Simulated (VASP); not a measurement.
# AlCo (Pm-3m) in VASP: relaxation of cell and atoms with LDA

Aim: the relaxation of cell and atoms of AlCo with LDA.

Program: VASP 6.6.1. These are calculated values, not measurements. Logs are shortened: lines on timing, memory, paths and dates and some standing lists are left out, and cuts for length are marked.

## Step 1: The cell of the first run

Symmetry: Pm-3m, No. 221, cubic system. Conventional cell: a = 2.819 Å, b = 2.819 Å, c = 2.819 Å, α = 90.00°, β = 90.00°, γ = 90.00°. Within 3.2 Å of Al (site symmetry m-3m) lie 8 Co at 2.44 Å and 6 Al at 2.82 Å. Within 3.2 Å of Co (site symmetry m-3m) lie 8 Al at 2.44 Å and 6 Co at 2.82 Å.

## Step 2: Relaxation of cell and atoms, LDA

The input, INCAR:

```
SYSTEM = AlCo
  PREC = Accurate
  ENCUT = 600
  EDIFF = 1E-7
  ISMEAR = -1
  SIGMA = 0.05
  LREAL = .False.
  LASPH = .True.
  NELM = 120
  ALGO = Normal
  ISIF = 3
  LWAVE = .False.
  LCHARG = .False.
  IBRION = 2
  NSW = 100
  EDIFFG = -0.002
  GGA_COMPAT = .False.
  NELMIN = 4
```

The input, KPOINTS:

```
regular mesh
0
Gamma
  12 12 12
  0 0 0
```

The input, POSCAR:

```
AlCo
1.0
    2.8194032100      0.0000000000      0.0000000000
    0.0000000000      2.8194032100      0.0000000000
    0.0000000000      0.0000000000      2.8194032100
Al Co
1 1
Direct
    0.0000000000      0.0000000000      0.0000000000
    0.5000000000      0.5000000000      0.5000000000
```

Potentials or basis: VASP PAW LDA potentials, release 64 (Al, Co).

Launch:

```console
$ cat potpaw_LDA.64/Al/POTCAR potpaw_LDA.64/Co/POTCAR > POTCAR
$ mpirun -np 1 vasp_std > vasp.out
```

OUTCAR:

```text
SYSTEM = AlCo
   PREC = Accurate
   ENCUT = 600
   EDIFF = 1E-7
   ISMEAR = -1
   LREAL = .False.
   LASPH = .True.
   NELM = 120
   ISIF = 3
   IBRION = 2
   NSW = 100
   EDIFFG = -0.002
   NELMIN = 4

 ion  position               nearest neighbor table
   1  0.000  0.000  0.000-   2 2.44   2 2.44   2 2.44   2 2.44   2 2.44   2 2.44   2 2.44   2 2.44

   2  0.500  0.500  0.500-   1 2.44   1 2.44   1 2.44   1 2.44   1 2.44   1 2.44   1 2.44   1 2.44

  LATTYP: Found a simple cubic cell.
 ALAT       =     2.8194032100

  Lattice vectors:

 A1 = (   2.8194032100,   0.0000000000,   0.0000000000)
 A2 = (   0.0000000000,   2.8194032100,   0.0000000000)
 A3 = (   0.0000000000,   0.0000000000,   2.8194032100)

Analysis of symmetry for initial positions (statically):
=====================================================================
 Subroutine PRICEL returns:
 Original cell was already a primitive cell.

 Routine SETGRP: Setting up the symmetry group for a
 simple cubic supercell.

 Subroutine GETGRP returns: Found 48 space group operations
 (whereof 48 operations were pure point group operations)
 out of a pool of 48 trial point group operations.

The static configuration has the point symmetry O_h .

Analysis of symmetry for dynamics (positions and initial velocities):
=====================================================================
 Subroutine PRICEL returns:
 Original cell was already a primitive cell.

 Routine SETGRP: Setting up the symmetry group for a
 simple cubic supercell.

 Subroutine GETGRP returns: Found 48 space group operations
 (whereof 48 operations were pure point group operations)
 out of a pool of 48 trial point group operations.

The dynamic configuration has the point symmetry O_h .

 Subroutine INISYM returns: Found 48 space group operations
 (whereof 48 operations are pure point group operations),
 and found     1 'primitive' translations

----------------------------------------------------------------------------------------

                                     Primitive cell

  volume of cell :      22.4115

  direct lattice vectors                    reciprocal lattice vectors
     2.819403210  0.000000000  0.000000000     0.354684990  0.000000000  0.000000000
     0.000000000  2.819403210  0.000000000     0.000000000  0.354684990  0.000000000
     0.000000000  0.000000000  2.819403210     0.000000000  0.000000000  0.354684990

  length of vectors
     2.819403210  2.819403210  2.819403210     0.354684990  0.354684990  0.354684990

  position of ions in fractional coordinates (direct lattice)
     0.000000000  0.000000000  0.000000000
     0.500000000  0.500000000  0.500000000

  ion indices of the primitive-cell ions
   primitive index   ion index
                 1           1
                 2           2

----------------------------------------------------------------------------------------

 KPOINTS: regular mesh

Automatic generation of k-mesh.
 Grid dimensions read from file:
 generate k-points for:   12   12   12

 Generating k-lattice:

  Cartesian coordinates                     Fractional coordinates (reciprocal lattice)
     0.029557083  0.000000000  0.000000000     0.083333333  0.000000000  0.000000000
     0.000000000  0.029557083  0.000000000     0.000000000  0.083333333  0.000000000
     0.000000000  0.000000000  0.029557083     0.000000000  0.000000000  0.083333333

  Length of vectors
     0.029557083  0.029557083  0.029557083

  Shift w.r.t. Gamma in fractional coordinates (k-lattice)
     0.000000000  0.000000000  0.000000000

 Subroutine IBZKPT returns following result:
 ===========================================

 Found     84 irreducible k-points:

 Following reciprocal coordinates:
            Coordinates               Weight
  0.000000  0.000000  0.000000      1.000000
  0.083333  0.000000  0.000000      6.000000
  0.166667  0.000000  0.000000      6.000000
  0.250000  0.000000  0.000000      6.000000
  0.333333  0.000000  0.000000      6.000000
  0.416667  0.000000  0.000000      6.000000
[... 16 lines left out ...]
  0.333333  0.333333  0.000000     12.000000
  0.416667  0.333333  0.000000     24.000000
 [... further k-points ...]
   k-points           NKPTS =     84   k-points in BZ     NKDIM =     84   number of bands    NBANDS=     10
   number of dos      NEDOS =    301   number of ions     NIONS =      2
   total plane-waves  NPLWV =  13824
   dimension x,y,z NGX =    24 NGY =   24 NGZ =   24
   dimension x,y,z NGXF=    48 NGYF=   48 NGZF=   48
   ions per type =               1   1
   NGX,Y,Z   is equivalent  to a cutoff of  14.15, 14.15, 14.15 a.u.
   NGXF,Y,Z  is equivalent  to a cutoff of  28.30, 28.30, 28.30 a.u.
 SYSTEM =  AlCo
   PREC   = accura    normal or accurate (medium, high low for compatibility)
   ISTART =      0    job   : 0-new  1-cont  2-samecut
   ICHARG =      2    charge: 1-file 2-atom 10-const
   ISPIN  =      1    spin polarized calculation?
   LNONCOLLINEAR =      F non collinear calculations
   LSORBIT =      F    spin-orbit coupling
   LASPH  =      T    aspherical Exc in radial PAW
   ENCUT  =  600.0 eV  44.10 Ry    6.64 a.u.   5.63  5.63  5.63*2*pi/ulx,y,z
   NELM   =    120;   NELMIN=  4; NELMDL= -5     # of ELM steps
   EDIFF  = 0.1E-06   stopping-criterion for ELM
   LREAL  =      F    real-space projection
   EDIFFG = -.2E-02   stopping-criterion for IOM
   NSW    =    100    number of steps for IOM
   IBRION =      2    ionic relax: 0-MD 1-quasi-New 2-CG
   NFREE  =      1    steps in history (QN), initial steepest desc. (CG)
   ISIF   =      3    stress and relaxation
   ISYM   =      2    0-nonsym 1-usesym 2-fastsym
   POTIM  = 0.5000    time-step for ionic-motion
   TEBEG  =    0.0;   TEEND  =   0.0 temperature during run
   PSTRESS=    0.0 pullay stress
   NELECT =      12.0000    total number of electrons
   NUPDOWN=      -1.0000    fix difference up-down
   EMIN   =  10.00;   EMAX   =-10.00  energy-range for DOS
   EFERMI =   0.00;   METHOD = LEGACY
   ISMEAR =    -1;   SIGMA  =   0.05  broadening in eV -4-tet -1-fermi 0-gaus
   EFERMI_NEDOS =   21; number of points for ismear=-14 and -15
   IALGO  =     38    algorithm
   IMIX   =      4    mixing-type and parameters
     AMIX     =   0.40;   BMIX     =  1.00
     AMIX_MAG =   1.60;   BMIX_MAG =  1.00
  volume/ion in A,a.u.               =      11.21        75.62
  Fermi-wavevector in a.u.,A,eV,Ry     =   1.329366  2.512138 24.044423  1.767215
  Thomas-Fermi vector in A             =   2.458534
   LORBIT       =      0    0 simple, 1 ext, 2 COOP (PROOUT), +10 PAW based schemes
   GGA     = CA    functional components
   LHFCALC =     F    Hartree Fock is set to
   AEXX    =    0.0000 exact exchange contribution
   IVDW    =     0    specifies the selected vdW correction
   LEPSILON=     F    determine dielectric tensor
   LRPA    =     F    only Hartree local field effects (RPA)
 conjugate gradient relaxation of ions
 non-spin polarized calculation
  energy-cutoff  :      600.00
  volume of cell :       22.41
 maximum number of plane-waves:       768
 NGX is ok and might be reduce to    24

--------------------------------------- Ionic step        1  -------------------------------------------

 number of electron      11.9999996 magnetization

 Free energy of the ion-electron system (eV)
  ---------------------------------------------------
  ext. energy  EPLUGINS =         0.00000000
  ---------------------------------------------------
  free energy    TOTEN  =       -13.70341013 eV

  energy without entropy =      -13.69640861  energy(sigma->0) =      -13.69990937

------------------------ aborting loop because EDIFF is reached ----------------------------------------

  FORCE on cell =-STRESS in cart. coord.  units (eV):
  Direction    XX          YY          ZZ          XY          YZ          ZX
  --------------------------------------------------------------------------------------
  -------------------------------------------------------------------------------------
  Total       -0.7105420     -0.7105420     -0.7105420      0.0000000     -0.0000000     -0.0000000
  in kB      -50.7959153    -50.7959153    -50.7959153      0.0000000     -0.0000000     -0.0000000
  external PRESSURE =     -50.7959153 kB  Pullay stress =       0.0000000 kB

 VOLUME and BASIS-vectors are now :
 -----------------------------------------------------------------------------
  energy-cutoff  :      600.00
  volume of cell :       22.41
      direct lattice vectors                 reciprocal lattice vectors
     2.819403210  0.000000000  0.000000000     0.354684990  0.000000000  0.000000000
     0.000000000  2.819403210  0.000000000     0.000000000  0.354684990  0.000000000
     0.000000000  0.000000000  2.819403210     0.000000000  0.000000000  0.354684990
[... 37 lines left out ...]
 POSITION                                       TOTAL-FORCE (eV/Angst)
 -----------------------------------------------------------------------------------
      0.00000      0.00000      0.00000         0.000000     -0.000000      0.000000
      1.38554      1.38554      1.38554        -0.000000      0.000000      0.000000
 -----------------------------------------------------------------------------------
    total drift:                                0.000000     -0.000000     -0.000000

  FREE ENERGIE OF THE ION-ELECTRON SYSTEM (eV)
  ---------------------------------------------------
  free  energy   TOTEN  =       -13.7029193587 eV

  energy  without entropy=      -13.6964965492  energy(sigma->0) =      -13.69970795

--------------------------------------- Ionic step        3  -------------------------------------------

 number of electron      12.0000000 magnetization

 Free energy of the ion-electron system (eV)
  ---------------------------------------------------
  ext. energy  EPLUGINS =         0.00000000
  ---------------------------------------------------
  free energy    TOTEN  =       -13.71268365 eV

  energy without entropy =      -13.70597985  energy(sigma->0) =      -13.70933175

 E-fermi :  11.0950     XC(G=0): -12.7983

 val. band max:       11.0946592298   @ k =   0.5000   0.4167   0.1667
 cond. band min:      11.0984739841   @ k =   0.5000   0.3333   0.0000
 fundamental gap:      0.0038147543
 Fermi energy:        11.0949747632

 k-point     1 :       0.0000    0.0000    0.0000
  band No.  band energies     occupation
      1      -0.3102      2.00000
      2       7.8396      2.00000
      3       7.8396      2.00000
      4      10.2184      2.00000
      5      10.2184      2.00000
      6      10.2184      2.00000
      7      17.3359      0.00000
      8      17.3359      0.00000
      9      17.3359      0.00000
     10      20.1599      0.00000

 k-point     2 :       0.0833    0.0000    0.0000
  band No.  band energies     occupation
      1      -0.1731      2.00000
      2       7.8304      2.00000
      3       7.8786      2.00000
      4      10.1418      2.00000
      5      10.1418      2.00000
      6      10.2266      2.00000
      7      16.1391      0.00000
      8      17.5271      0.00000
      9      17.5271      0.00000
     10      20.1337      0.00000
[... 274 lines left out ...]
 k-point    24 :       0.4167    0.3333    0.0000
  band No.  band energies     occupation
      1       4.5547      2.00000
      2       6.7418      2.00000
      3       8.3725      2.00000
      4       8.9466      2.00000
      5       9.4788      2.00000
      6       9.6682      2.00000
      7      11.3103      0.02659
      8      14.7117      0.00000
      9      16.7557      0.00000
     10      23.2668      0.00000

 [... further k-points ...]
[... 5 lines left out ...]
  --------------------------------------------------------------------------------------
  -------------------------------------------------------------------------------------
  Total       -0.0034165     -0.0034165     -0.0034165     -0.0000000      0.0000000     -0.0000000
  in kB       -0.2506042     -0.2506042     -0.2506042     -0.0000000      0.0000000     -0.0000000
  external PRESSURE =      -0.2506042 kB  Pullay stress =       0.0000000 kB

 VOLUME and BASIS-vectors are now :
 -----------------------------------------------------------------------------
  energy-cutoff  :      600.00
  volume of cell :       21.84
      direct lattice vectors                 reciprocal lattice vectors
     2.795337670 -0.000000000 -0.000000000     0.357738534 -0.000000000  0.000000000
     0.000000000  2.795337670  0.000000000     0.000000000  0.357738534  0.000000000
    -0.000000000 -0.000000000  2.795337670     0.000000000 -0.000000000  0.357738534

 POSITION                                       TOTAL-FORCE (eV/Angst)
 -----------------------------------------------------------------------------------
      0.00000      0.00000      0.00000         0.000000      0.000000      0.000000
      1.39767      1.39767      1.39767        -0.000000     -0.000000      0.000000
 -----------------------------------------------------------------------------------
    total drift:                                0.000000     -0.000000     -0.000000

  FREE ENERGIE OF THE ION-ELECTRON SYSTEM (eV)
  ---------------------------------------------------
  free  energy   TOTEN  =       -13.7126836497 eV

  energy  without entropy=      -13.7059798548  energy(sigma->0) =      -13.70933175

 reached required accuracy - stopping structural energy minimisation
```

Run time: 23 s. Hardware: 1 thread of Intel Xeon 8481C, shared host; peak memory 0.16 GiB.

Results:

```
Free energy                           : -13.7127 eV
Relaxed volume                        : 10.92 Å³/atom
Relaxed cell                          : a = 2.795 Å, b = 2.795 Å, c = 2.795 Å, α = 90.00°, β = 90.00°, γ = 90.00°
Space group after relaxing (to 0.1 Å) : Pm-3m (No. 221)
Energy gained by relaxing             : 4.6 meV/atom
Ionic steps                           : 3
Pressure after relaxing               : 0.0 GPa
Band gap on the k mesh                : zero (bands 6 and 7 overlap by 2.72 eV)
```

Step by step:
```tsv
step	energy change (eV)	largest force (eV/Å)	pressure (GPa)	volume (Å³)
1	0.0000	0.0000	-5.08	22.41
2	0.0005	0.0000	5.69	21.28
3	-0.0093	0.0000	-0.03	21.84
```

Final structure:
```cif
data_structure
_symmetry_space_group_name_H-M 'P 1'
_symmetry_Int_Tables_number 1
_cell_length_a 2.7953
_cell_length_b 2.7953
_cell_length_c 2.7953
_cell_angle_alpha 90.000
_cell_angle_beta 90.000
_cell_angle_gamma 90.000
_cell_volume 21.84
loop_
_atom_site_label
_atom_site_type_symbol
_atom_site_fract_x
_atom_site_fract_y
_atom_site_fract_z
_atom_site_occupancy
Al1 Al 0.00000 0.00000 0.00000 1
Co1 Co 0.50000 0.50000 0.50000 1
```

Caveat: the run has no spin polarisation.
